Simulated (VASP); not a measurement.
Crystal: TaSi6.

```
CELL_PARAMETERS angstrom
4.33930 0.00000 0.00000
1.88299 4.34098 0.00000
0.41085 1.16536 5.61219
ATOMIC_POSITIONS crystal
Ta 0.00000 0.00000 0.00000
Si 0.28941 0.43763 0.86917
Si 0.54899 0.91996 0.71702
Si 0.79290 0.38889 0.59114
Si 0.20710 0.61111 0.40886
Si 0.45101 0.08004 0.28298
Si 0.71059 0.56237 0.13083
```

* Program: VASP 6.6.1
* Task: relaxation of cell and atoms
* Functional: PBE
* Potentials or basis: VASP PAW PBE potentials, release 64 (Ta_pv, Si)
* Cutoff: 600 eV
* k mesh: 4 × 4 × 4
* Occupations: gaussian, width 0.1 eV
* Spin: no spin polarisation

At the start: pressure 0.5 GPa; volume 15.10 Å³/atom.

Q: Where does the relaxation end?

A: Over 43 steps the energy falls by 94.8 meV/atom and the volume is 16.09 Å³/atom (+6.5 %); space group P-1 (No. 2, to 0.1 Å) before and after.

Step by step:
```
step  energy change (eV)  largest force (eV/Å)  pressure (GPa)  volume (Å³)
   1              0.0000                0.2756            0.51       105.72
   3             -0.0782                0.1541           -0.68       106.56
   5             -0.1016                0.1399            0.77       105.35
   7             -0.1239                0.1334           -0.30       106.39
   9             -0.1338                0.1373            0.36       106.04
  11             -0.1607                0.2735           -1.55       108.25
  13             -0.1653                0.3117           -2.06       108.96
  15             -0.1697                0.3304           -2.07       109.09
  17             -0.1818                0.4029           -2.02       109.67
  19             -0.2099                0.3820           -1.09       108.96
  21             -0.2485                0.3114            3.64       105.71
  23             -0.2716                0.3142            2.48       106.55
  25             -0.3798                0.6614            2.54       107.69
  27             -0.4692                0.6574           -2.17       112.66
  29             -0.5914                0.2803           -0.96       112.59
  31             -0.6250                0.1879            1.03       110.98
  33             -0.6381                0.1678           -0.58       112.57
  35             -0.6512                0.1500           -0.14       112.44
  37             -0.6574                0.0803            0.63       111.97
  39             -0.6603                0.0793           -0.18       112.83
  41             -0.6619                0.0668           -0.07       112.84
  43             -0.6636                0.0278            0.26       112.60
```

Final structure:
```
CELL_PARAMETERS angstrom
4.63705 -0.44186 0.27773
1.57087 4.39007 -0.10146
0.66332 0.92143 5.34612
ATOMIC_POSITIONS crystal
Ta 0.00000 0.00000 0.00000
Si 0.18831 0.50380 0.79565
Si 0.54835 0.93024 0.74907
Si 0.73754 0.40305 0.65539
Si 0.26246 0.59695 0.34461
Si 0.45165 0.06976 0.25093
Si 0.81169 0.49620 0.20435
```

Caveat: the k points lie up to 0.35 Å⁻¹ apart in the final cell, too coarse for converged energies and pressures of a metal; an odd number of electrons without spin polarisation forces a metal; a magnetic or distorted state may lie lower.

Cost: the PBE cell relaxation behind this (7 atoms in its input) took 34 min (wall time) on one MPI rank of Intel Xeon Platinum 8488C (Sapphire Rapids). The command was `mpirun -np 1 vasp_std > vasp.out`. The host was shared with other jobs.
